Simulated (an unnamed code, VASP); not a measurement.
## Two plane-wave programs on MgO

INCAR

```
SYSTEM = MgO
PREC = Accurate ; ENCUT = 520
EDIFF = 1E-7 ; ISMEAR = 0
SIGMA = 0.05 ; LREAL = .FALSE.
LASPH = .TRUE. ; NELM = 60
ALGO = Normal ; ISIF = 2
LWAVE = .FALSE. ; LCHARG = .TRUE.
LELF = .TRUE. ; LVHAR = .TRUE.
NBANDS = 36
```

Contents of KPOINTS:

```
regular mesh
0
G
  4 4 4
  0 0 0
```

File POSCAR:

```
MgO
1.0
    5.5230736673      0.0000000000      0.0000000000
    0.0000000000      5.5230736673      0.0000000000
    0.0000000000      0.0000000000      5.5230736673
Mg O
6 6
Direct
    0.2500000000      0.0002535170      0.5000000000
    0.0000000000      0.4997464830      0.2500000000
    0.5000000000      0.7500000000      0.0000000000
    0.7500000000      0.0002535170      0.5000000000
    0.0000000000      0.4997464830      0.7500000000
    0.5000000000      0.2500000000      0.0000000000
    0.2500000000      0.5289721450      0.0000000000
    0.5000000000     -0.0289721450      0.2500000000
    0.0000000000      0.7500000000      0.5000000000
    0.7500000000      0.5289721450      0.0000000000
    0.5000000000     -0.0289721450      0.7500000000
    0.0000000000      0.2500000000      0.5000000000
```

Input for the unnamed code:

```yaml
crystal:
  lattice:
    - [5.5230736673, 0.0, 0.0]
    - [0.0, 5.5230736673, 0.0]
    - [0.0, 0.0, 5.5230736673]
  atoms:
    - { symbol: Mg, position: [0.25, 0.000253517, 0.5] }
    - { symbol: Mg, position: [0.0, 0.499746483, 0.25] }
    - { symbol: Mg, position: [0.5, 0.75, 0.0] }
    - { symbol: Mg, position: [0.75, 0.000253517, 0.5] }
    - { symbol: Mg, position: [0.0, 0.499746483, 0.75] }
    - { symbol: Mg, position: [0.5, 0.25, 0.0] }
    - { symbol: O, position: [0.25, 0.528972145, 0.0] }
    - { symbol: O, position: [0.5, -0.028972145, 0.25] }
    - { symbol: O, position: [0.0, 0.75, 0.5] }
    - { symbol: O, position: [0.75, 0.528972145, 0.0] }
    - { symbol: O, position: [0.5, -0.028972145, 0.75] }
    - { symbol: O, position: [0.0, 0.25, 0.5] }
basis:
  ecutwfc: 520.0
kpoints:
  mp_grid: { grid: [4, 4, 4] }
hamiltonian:
  xc: lda
  pseudopotentials: { kind: paw, paw: { folder: soft_1 } }
scf:
  occupations: { method: gaussian, width: 0.05 }
output:
  forces: true
  stress: true
  eigenvalues: true
```

Change from the starting cell: mode 14 frozen in at -0.058 Å and mode 24 at +0.115 Å (largest displacements).

Alike in both runs: task single point; functional LDA; k mesh 4 × 4 × 4; occupations gaussian, width 0.05 eV; no spin polarisation.

|  | VASP | unnamed code |
| --- | --- | --- |
| version | VASP 6.6.1 | unnamed code |
| potentials or method | VASP PAW LDA potentials, release 64 (Mg, O), cutoff 520 eV | scalar-relativistic, plane waves, PAW |
| valence electrons in the cell | 48 | 96 |

The unnamed code gave:

```
gap on the k mesh at the Fermi level (eV)                     : 2.71
least direct gap on the mesh (eV)                             : 2.71
pressure (GPa)                                                : 0.8
traceless stress, the component that is largest in VASP (GPa) : -0.41
rms of the force components (eV/Å)                            : 0.775
```

Problem. Which values does VASP return?

Solution. gap on the k mesh at the Fermi level (eV): 2.70; least direct gap on the mesh (eV): 2.70; pressure (GPa): 0.2; traceless stress, the component that is largest in VASP (GPa): -0.40; rms of the force components (eV/Å): 0.795.

LDA's correlation is that of Perdew and Zunger in VASP and of Perdew and Wang (1992) in the unnamed code. Atom by atom the forces differ by 0.021 eV/Å (rms over components). VASP's potentials hold 48 valence electrons a cell and the unnamed code's 96, so a difference there can come from the potentials and not from the codes.

Time and hardware:

|  | unnamed code | VASP |
| --- | --- | --- |
| wall time | 6.5 s | not given |
| run on | 4 threads | 1 core |
| processor | Arm Neoverse V1 | Intel Xeon Platinum 8559C (Emerald Rapids) |
| launch command | `dft run input.yaml --threads 4 --pin off --max-ram 8192MiB --backend cpu --events-out ev --progress --plain --runs-dir out` | `mpirun -np 1 vasp_std > vasp.out` |

Each time is that of a single run on a shared host, so it is rough. A run may also have computed things that aren't shown. The unnamed code was a development build. These times show the scale of the cost.
